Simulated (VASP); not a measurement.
# CdSe (P6_3mc) in VASP: notebook

Runs on CdSe. Level: r2SCAN. Tasks: single point.

Program: VASP 6.6.1. These are calculated values, not measurements. Logs are shortened: lines on timing, memory, paths and dates and some standing lists are left out, and cuts for length are marked.

## Step 1: The cell of the first run

It takes space group P6_3mc (No. 186, hexagonal). The conventional cell has a = 4.222 Å, b = 4.222 Å, c = 6.881 Å, α = 90.00°, β = 90.00°, γ = 120.00°. Within 3.4 Å of Cd (site symmetry 3m) lie 4 Se at 2.58 to 2.59 Å. Se (site symmetry 3m) has 4 Cd at 2.58 to 2.59 Å within 3.4 Å.

## Step 2: Single point, r2SCAN (26.55 Å³/atom)

POSCAR reads:

```
CdSe
1.0
    4.2216765528      0.0000000000      0.0000000000
   -2.1108382764      3.6560791413      0.0000000000
    0.0000000000      0.0000000000      6.8814094093
Cd Se
2 2
Direct
    0.3333333333      0.6666666667      0.0044682707
    0.6666666667      0.3333333333      0.5044682707
    0.3333333333      0.6666666667      0.3805317293
    0.6666666667      0.3333333333      0.8805317293
```

INCAR.step1 reads:

```
PREC = Accurate
ENCUT = 520
ISMEAR = 0
SIGMA = 0.05
LREAL = F
LASPH = T
NELM = 80
NBANDS = 26
GGA = PE
ALGO = Normal
EDIFF = 1E-4
LWAVE = T
LCHARG = F
```

INCAR.step2 reads:

```
PREC = Accurate
ENCUT = 520
EDIFF = 1E-6
ISMEAR = 0
SIGMA = 0.05
LREAL = F
LASPH = T
NELM = 80
ALGO = Normal
ISIF = 2
LWAVE = F
LCHARG = F
METAGGA = R2SCAN
LMIXTAU = T
NBANDS = 26
ISTART = 1
```

KPOINTS reads:

```
regular mesh
0
Gamma
  10 10 6
```

Potentials or basis: VASP PAW PBE potentials, release 64 (Cd, Se).

Started as:

```bash
$ cat potpaw_PBE.64/Cd/POTCAR potpaw_PBE.64/Se/POTCAR > POTCAR
$ cp INCAR.step1 INCAR
$ mpirun -np 1 vasp_std > vasp.out
$ cp INCAR.step2 INCAR
$ mpirun -np 1 vasp_std > vasp.out
```

OUTCAR:

```text
PREC = Accurate
   ENCUT = 520
   EDIFF = 1E-6
   ISMEAR = 0
   LREAL = F
   LASPH = T
   NELM = 80
   ISIF = 2
   METAGGA = R2SCAN
   ISTART = 1

 ion  position               nearest neighbor table
   1  0.333  0.667  0.004-   4 2.58   4 2.58   4 2.58   3 2.59
   2  0.667  0.333  0.504-   3 2.58   3 2.58   3 2.58   4 2.59
   3  0.333  0.667  0.381-   2 2.58   2 2.58   2 2.58   1 2.59
   4  0.667  0.333  0.881-   1 2.58   1 2.58   1 2.58   2 2.59

  LATTYP: Found a hexagonal cell.
 ALAT       =     4.2216765528
 C/A-ratio  =     1.6300181511

  Lattice vectors:

 A1 = (   4.2216765528,   0.0000000000,   0.0000000000)
 A2 = (  -2.1108382764,   3.6560791413,   0.0000000000)
 A3 = (   0.0000000000,   0.0000000000,   6.8814094093)

Analysis of symmetry for initial positions (statically):
=====================================================================
 Subroutine PRICEL returns:
 Original cell was already a primitive cell.

 Routine SETGRP: Setting up the symmetry group for a
 hexagonal supercell.

 Subroutine GETGRP returns: Found 12 space group operations
 (whereof  6 operations were pure point group operations)
 out of a pool of 24 trial point group operations.

The static configuration has the point symmetry C_3v.
 The point group associated with its full space group is C_6v.

Analysis of symmetry for dynamics (positions and initial velocities):
=====================================================================
 Subroutine PRICEL returns:
 Original cell was already a primitive cell.

 Routine SETGRP: Setting up the symmetry group for a
 hexagonal supercell.

 Subroutine GETGRP returns: Found 12 space group operations
 (whereof  6 operations were pure point group operations)
 out of a pool of 24 trial point group operations.

The dynamic configuration has the point symmetry C_3v.
 The point group associated with its full space group is C_6v.

 Subroutine INISYM returns: Found 12 space group operations
 (whereof  6 operations are pure point group operations),
 and found     1 'primitive' translations

----------------------------------------------------------------------------------------

                                     Primitive cell

  volume of cell :     106.2131

  direct lattice vectors                    reciprocal lattice vectors
     4.221676553  0.000000000  0.000000000     0.236872718  0.136758528  0.000000000
    -2.110838276  3.656079141  0.000000000     0.000000000  0.273517055  0.000000000
     0.000000000  0.000000000  6.881409409     0.000000000  0.000000000  0.145319068

  length of vectors
     4.221676553  4.221676553  6.881409409     0.273517055  0.273517055  0.145319068

  position of ions in fractional coordinates (direct lattice)
     0.333333333  0.666666667  0.004468271
     0.666666667  0.333333333  0.504468271
     0.333333333  0.666666667  0.380531729
     0.666666667  0.333333333  0.880531729

  ion indices of the primitive-cell ions
   primitive index   ion index
                 1           1
                 2           2
                 3           3
                 4           4

----------------------------------------------------------------------------------------

 KPOINTS: regular mesh

Automatic generation of k-mesh.
 Grid dimensions read from file:
 generate k-points for:   10   10    6

 Generating k-lattice:

  Cartesian coordinates                     Fractional coordinates (reciprocal lattice)
     0.023687272  0.013675853  0.000000000     0.100000000  0.000000000  0.000000000
     0.000000000  0.027351706  0.000000000     0.000000000  0.100000000  0.000000000
     0.000000000  0.000000000  0.024219845     0.000000000  0.000000000  0.166666667

  Length of vectors
     0.027351706  0.027351706  0.024219845

  Shift w.r.t. Gamma in fractional coordinates (k-lattice)
     0.000000000  0.000000000  0.000000000

 Subroutine IBZKPT returns following result:
 ===========================================

 Found     56 irreducible k-points:

 Following reciprocal coordinates:
            Coordinates               Weight
  0.000000  0.000000  0.000000      1.000000
  0.100000 -0.000000  0.000000      6.000000
  0.200000 -0.000000  0.000000      6.000000
  0.300000  0.000000  0.000000      6.000000
  0.400000 -0.000000  0.000000      6.000000
  0.500000  0.000000  0.000000      3.000000
[... 16 lines left out ...]
  0.300000  0.100000  0.166667     24.000000
  0.400000  0.100000  0.166667     24.000000
 [... further k-points ...]
   k-points           NKPTS =     56   k-points in BZ     NKDIM =     56   number of bands    NBANDS=     26
   number of dos      NEDOS =    301   number of ions     NIONS =      4
   total plane-waves  NPLWV =  55296
   dimension x,y,z NGX =    32 NGY =   32 NGZ =   54
   dimension x,y,z NGXF=    64 NGYF=   64 NGZF=  108
   ions per type =               2   2
   NGX,Y,Z   is equivalent  to a cutoff of  12.60, 12.60, 13.05 a.u.
   NGXF,Y,Z  is equivalent  to a cutoff of  25.20, 25.20, 26.09 a.u.
 SYSTEM =  unknown system
   PREC   = accura    normal or accurate (medium, high low for compatibility)
   ISTART =      1    job   : 0-new  1-cont  2-samecut
   ICHARG =      0    charge: 1-file 2-atom 10-const
   ISPIN  =      1    spin polarized calculation?
   LNONCOLLINEAR =      F non collinear calculations
   LSORBIT =      F    spin-orbit coupling
   LASPH  =      T    aspherical Exc in radial PAW
   ENCUT  =  520.0 eV  38.22 Ry    6.18 a.u.   7.85  7.85 12.79*2*pi/ulx,y,z
   NELM   =     80;   NELMIN=  2; NELMDL=  0     # of ELM steps
   EDIFF  = 0.1E-05   stopping-criterion for ELM
   LREAL  =      F    real-space projection
   EDIFFG = 0.1E-04   stopping-criterion for IOM
   NSW    =      0    number of steps for IOM
   IBRION =     -1    ionic relax: 0-MD 1-quasi-New 2-CG
   NFREE  =      0    steps in history (QN), initial steepest desc. (CG)
   ISIF   =      2    stress and relaxation
   ISYM   =      2    0-nonsym 1-usesym 2-fastsym
   POTIM  = 0.5000    time-step for ionic-motion
   TEBEG  =    0.0;   TEEND  =   0.0 temperature during run
   PSTRESS=    0.0 pullay stress
   NELECT =      36.0000    total number of electrons
   NUPDOWN=      -1.0000    fix difference up-down
   EMIN   =  10.00;   EMAX   =-10.00  energy-range for DOS
   EFERMI =   0.00;   METHOD = LEGACY
   ISMEAR =     0;   SIGMA  =   0.05  broadening in eV -4-tet -1-fermi 0-gaus
   EFERMI_NEDOS =   21; number of points for ismear=-14 and -15
   IALGO  =     38    algorithm
   IMIX   =      4    mixing-type and parameters
     AMIX     =   0.40;   BMIX     =  1.00
     AMIX_MAG =   1.60;   BMIX_MAG =  1.00
  volume/ion in A,a.u.               =      26.55       179.19
  Fermi-wavevector in a.u.,A,eV,Ry     =   1.141431  2.156992 17.726552  1.302865
  Thomas-Fermi vector in A             =   2.278131
   LORBIT       =      0    0 simple, 1 ext, 2 COOP (PROOUT), +10 PAW based schemes
   METAGGA = R2SCAN    functional components
   LHFCALC =     F    Hartree Fock is set to
   AEXX    =    0.0000 exact exchange contribution
   IVDW    =     0    specifies the selected vdW correction
   LEPSILON=     F    determine dielectric tensor
   LRPA    =     F    only Hartree local field effects (RPA)
 non-spin polarized calculation
 Gauss-broadening in eV      SIGMA  =   0.05
  energy-cutoff  :      520.00
  volume of cell :      106.21
 maximum number of plane-waves:      2882
 NGX is ok and might be reduce to    32

 number of electron      36.0000016 magnetization

 Free energy of the ion-electron system (eV)
  ---------------------------------------------------
  ext. energy  EPLUGINS =         0.00000000
  ---------------------------------------------------
  free energy    TOTEN  =       -71.67678305 eV

  energy without entropy =      -71.67678305  energy(sigma->0) =      -71.67678305

 E-fermi :   1.4011     XC(G=0):  -9.7017

 val. band max:        1.1256896224   @ k =   0.0000   0.0000   0.0000
 cond. band min:       2.4215115802   @ k =   0.0000   0.0000   0.0000
 fundamental gap:      1.2958219577
 Fermi energy:         1.4010955533

 k-point     1 :       0.0000    0.0000    0.0000
  band No.  band energies     occupation
      1     -12.2576      2.00000
      2     -11.8174      2.00000
      3      -7.2428      2.00000
      4      -7.2363      2.00000
      5      -7.2363      2.00000
      6      -7.1500      2.00000
[... 18 lines left out ...]
     25       8.7609      0.00000
     26       9.5102      0.00000

 k-point     2 :       0.1000   -0.0000    0.0000
  band No.  band energies     occupation
      1     -12.2214      2.00000
      2     -11.8007      2.00000
      3      -7.2322      2.00000
      4      -7.2223      2.00000
      5      -7.2086      2.00000
      6      -7.1334      2.00000
[... 18 lines left out ...]
     25       9.0273      0.00000
     26       9.2551      0.00000

 k-point     3 :       0.2000   -0.0000    0.0000
  band No.  band energies     occupation
      1     -12.1236      2.00000
      2     -11.7592      2.00000
      3      -7.2002      2.00000
      4      -7.1882      2.00000
      5      -7.1314      2.00000
      6      -7.0802      2.00000
[... 18 lines left out ...]
     25       8.8754      0.00000
     26       9.7340      0.00000

 k-point     4 :       0.3000    0.0000    0.0000
  band No.  band energies     occupation
      1     -11.9945      2.00000
      2     -11.7141      2.00000
      3      -7.1671      2.00000
      4      -7.1527      2.00000
      5      -7.0410      2.00000
      6      -7.0176      2.00000
[... 18 lines left out ...]
     25       9.5158      0.00000
     26       9.9211      0.00000
[... 496 lines left out ...]
      1     -12.0184      2.00000
      2     -11.7479      2.00000
      3      -7.1660      2.00000
      4      -7.1607      2.00000
      5      -7.0701      2.00000
      6      -7.0562      2.00000
[... 18 lines left out ...]
     25       9.4398      0.00000
     26       9.7805      0.00000

 k-point    23 :       0.3000    0.1000    0.1667
  band No.  band energies     occupation
      1     -11.8995      2.00000
      2     -11.7076      2.00000
      3      -7.1421      2.00000
      4      -7.1313      2.00000
      5      -7.0150      2.00000
      6      -6.9974      2.00000
[... 18 lines left out ...]
     25       9.4981      0.00000
     26      10.1939      0.00000

 k-point    24 :       0.4000    0.1000    0.1667
  band No.  band energies     occupation
      1     -11.8152      2.00000
      2     -11.6931      2.00000
      3      -7.1335      2.00000
      4      -7.1141      2.00000
      5      -6.9808      2.00000
      6      -6.9637      2.00000
[... 18 lines left out ...]
     25       9.7966      0.00000
     26      11.1011      0.00000

 [... further k-points ...]

------------------------ aborting loop because EDIFF is reached ----------------------------------------

  FORCE on cell =-STRESS in cart. coord.  units (eV):
  Direction    XX          YY          ZZ          XY          YZ          ZX
  --------------------------------------------------------------------------------------
  -------------------------------------------------------------------------------------
  Total        3.6681695      3.6681695      3.7005878      0.0000000      0.0000000      0.0000000
  in kB       55.3327223     55.3327223     55.8217379      0.0000000      0.0000000      0.0000000
  external PRESSURE =      55.4957275 kB  Pullay stress =       0.0000000 kB

 VOLUME and BASIS-vectors are now :
 -----------------------------------------------------------------------------
  energy-cutoff  :      520.00
  volume of cell :      106.21
      direct lattice vectors                 reciprocal lattice vectors
     4.221676553  0.000000000  0.000000000     0.236872718  0.136758528  0.000000000
    -2.110838276  3.656079141  0.000000000     0.000000000  0.273517055  0.000000000
     0.000000000  0.000000000  6.881409409     0.000000000  0.000000000  0.145319068

 POSITION                                       TOTAL-FORCE (eV/Angst)
 -----------------------------------------------------------------------------------
     -0.00000      2.43739      0.03075         0.000000     -0.000000      0.011873
      2.11084      1.21869      3.47145         0.000000      0.000000      0.011873
     -0.00000      2.43739      2.61859        -0.000000     -0.000000     -0.011873
      2.11084      1.21869      6.05930        -0.000000     -0.000000     -0.011873
 -----------------------------------------------------------------------------------
    total drift:                               -0.000000      0.000000      0.002193

  FREE ENERGIE OF THE ION-ELECTRON SYSTEM (eV)
  ---------------------------------------------------
  free  energy   TOTEN  =       -71.6767830472 eV

  energy  without entropy=      -71.6767830472  energy(sigma->0) =      -71.67678305
```

Run time: 7 min. Hardware: 1 thread of Intel Xeon 6975P-C (Granite Rapids), shared host; peak memory 0.32 GiB.

Results:

* Free energy: -71.6768 eV
* Pressure: 5.5 GPa
* Largest force: 0.012 eV/Å
* Band gap on the k mesh: 1.30 eV

Forces on the atoms (eV/Å):
```
Cd   0.000  0.000  0.012
Cd   0.000  0.000  0.012
Se   0.000  0.000 -0.012
Se   0.000  0.000 -0.012
```

Caveat: the cell stands under pressure; the PAW data sets were made with another functional, which shifts forces and pressure a little. r2SCAN opens gaps a little over a GGA but as a rule still falls short of measured ones.

## Step 3: Single point, r2SCAN (27.71 Å³/atom)

This run uses another cell than the first one, of 27.71 Å³/atom.

POSCAR reads:

```
CdSe
1.0
    4.2819943671      0.0000000000      0.0000000000
   -2.1409971835      3.7083159008      0.0000000000
    0.0000000000      0.0000000000      6.9797285415
Cd Se
2 2
Direct
    0.3333333333      0.6666666667      0.0044682707
    0.6666666667      0.3333333333      0.5044682707
    0.3333333333      0.6666666667      0.3805317293
    0.6666666667      0.3333333333      0.8805317293
```

INCAR.step1: that of step 2 with these lines changed.

```diff
@@ -6,3 +6,3 @@
 LASPH = T
-NELM = 80
+NELM = 60
 NBANDS = 26
```

INCAR.step2: that of step 2 with these lines changed.

```diff
@@ -7,3 +7,3 @@
 LASPH = T
-NELM = 80
+NELM = 60
 ALGO = Normal
```

KPOINTS reads:

```
Automatic mesh
0
Gamma
  10 10 6
```

Potentials or basis: VASP PAW PBE potentials, release 64 (Cd, Se).

Started as:

```bash
$ cat potpaw_PBE.64/Cd/POTCAR potpaw_PBE.64/Se/POTCAR > POTCAR
$ cp INCAR.step1 INCAR
$ mpirun -np 1 vasp_std > vasp.out
$ cp INCAR.step2 INCAR
$ mpirun -np 1 vasp_std > vasp.out
```

OUTCAR:

```text
PREC = Accurate
   ENCUT = 520
   EDIFF = 1E-6
   ISMEAR = 0
   LREAL = F
   LASPH = T
   NELM = 60
   ISIF = 2
   METAGGA = R2SCAN
   ISTART = 1

 ion  position               nearest neighbor table
   1  0.333  0.667  0.004-   4 2.62   4 2.62   4 2.62   3 2.62
   2  0.667  0.333  0.504-   3 2.62   3 2.62   3 2.62   4 2.62
   3  0.333  0.667  0.381-   2 2.62   2 2.62   2 2.62   1 2.62
   4  0.667  0.333  0.881-   1 2.62   1 2.62   1 2.62   2 2.62

  LATTYP: Found a hexagonal cell.
[... 898 lines left out ...]
  Direction    XX          YY          ZZ          XY          YZ          ZX
  --------------------------------------------------------------------------------------
  -------------------------------------------------------------------------------------
  Total        1.7939310      1.7939310      1.8159624      0.0000000      0.0000000      0.0000000
  in kB       25.9331325     25.9331325     26.2516192      0.0000000      0.0000000      0.0000000
  external PRESSURE =      26.0392948 kB  Pullay stress =       0.0000000 kB

 VOLUME and BASIS-vectors are now :
 -----------------------------------------------------------------------------
  energy-cutoff  :      520.00
  volume of cell :      110.83
      direct lattice vectors                 reciprocal lattice vectors
     4.281994367  0.000000000  0.000000000     0.233536038  0.134832095  0.000000000
    -2.140997184  3.708315901  0.000000000     0.000000000  0.269664189  0.000000000
     0.000000000  0.000000000  6.979728542     0.000000000  0.000000000  0.143272048

 POSITION                                       TOTAL-FORCE (eV/Angst)
 -----------------------------------------------------------------------------------
     -0.00000      2.47221      0.03119         0.000000      0.000000      0.006699
      2.14100      1.23611      3.52105        -0.000000     -0.000000      0.006699
     -0.00000      2.47221      2.65601         0.000000      0.000000     -0.006699
      2.14100      1.23611      6.14587         0.000000      0.000000     -0.006699
 -----------------------------------------------------------------------------------
    total drift:                               -0.000000     -0.000000      0.002803

  FREE ENERGIE OF THE ION-ELECTRON SYSTEM (eV)
  ---------------------------------------------------
  free  energy   TOTEN  =       -71.7929236622 eV

  energy  without entropy=      -71.7929236622  energy(sigma->0) =      -71.79292366
```

Wall time 7.5 min (1 thread of Intel Xeon 6975P-C (Granite Rapids), shared host); peak memory 0.33 GiB.

Results:

| Item | Value |
| --- | --- |
| Free energy | -71.7929 eV |
| Pressure | 2.6 GPa |
| Largest force | 0.007 eV/Å |
| Band gap on the k mesh | 1.19 eV |

Forces in eV/Å, atoms in the order of the input:
```
Cd   0.000  0.000  0.007
Cd   0.000  0.000  0.007
Se   0.000  0.000 -0.007
Se   0.000  0.000 -0.007
```

Levels at points of the mesh, in eV from the valence-band top:
| k point | band 15 | band 16 | band 17 | band 18 | band 19 | band 20 | band 21 | band 22 |
| --- | --- | --- | --- | --- | --- | --- | --- | --- |
| (0.00, 0.00, 0.00) | -0.80 | -0.05 | 0.00 | 0.00 | 1.19 | 2.68 | 6.38 | 6.38 |
| (0.50, 0.00, 0.00) | -2.76 | -1.95 | -1.39 | -0.79 | 3.70 | 3.72 | 5.08 | 6.71 |
| (0.00, 0.00, 0.50) | -0.42 | -0.42 | -0.42 | -0.42 | 2.87 | 2.87 | 6.34 | 6.34 |
| (0.50, 0.00, 0.50) | -1.41 | -1.41 | -1.41 | -1.41 | 3.35 | 3.35 | 5.28 | 5.28 |

Caveat: the PAW data sets were made with another functional, which shifts forces and pressure a little. r2SCAN opens gaps a little over a GGA but as a rule still falls short of measured ones.
